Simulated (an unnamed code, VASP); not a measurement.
**One calculation of Mg, two programs**

```
CELL_PARAMETERS angstrom
0.00000 4.06270 4.06270
4.06270 0.00000 4.06270
4.06270 4.06270 0.00000
ATOMIC_POSITIONS crystal
Mg 0.00000 0.00000 0.00000
```

Alike in both runs: task single point; functional PBE; k mesh 6 × 6 × 6; occupations gaussian, width 0.1 eV; no spin polarisation.

|  | VASP | unnamed code |
| --- | --- | --- |
| version | VASP 6.6.1 | unnamed code |
| potentials or method | VASP PAW PBE potentials, release 64 (Mg), cutoff 520 eV | scalar-relativistic, plane waves, PAW |
| valence electrons in the cell | 2 | 10 |

```tsv
	VASP	unnamed code	unnamed code less VASP
gap on the k mesh at the Fermi level (eV)	1.93	1.93	0.000
```

VASP's potentials hold 2 valence electrons a cell and the unnamed code's 10, so a difference there can come from the potentials and not from the codes.

Time and hardware:

|  | VASP | unnamed code |
| --- | --- | --- |
| wall time | not given | 3.1 s |
| run on | 1 core | 2 threads |
| processor | Intel Xeon 8259CL | Intel Xeon Platinum 8259CL (Skylake/Cascade Lake) |
| launch command | `mpirun -np 1 vasp_std > vasp.out` | `dft run input.yaml --threads 2 --pin off --max-ram 4096MiB --backend cpu --events-out ev --progress --plain --runs-dir out` |

Each run was timed once on a shared host, so it is rough. A run may also have computed things that aren't shown. The unnamed code was a development build.
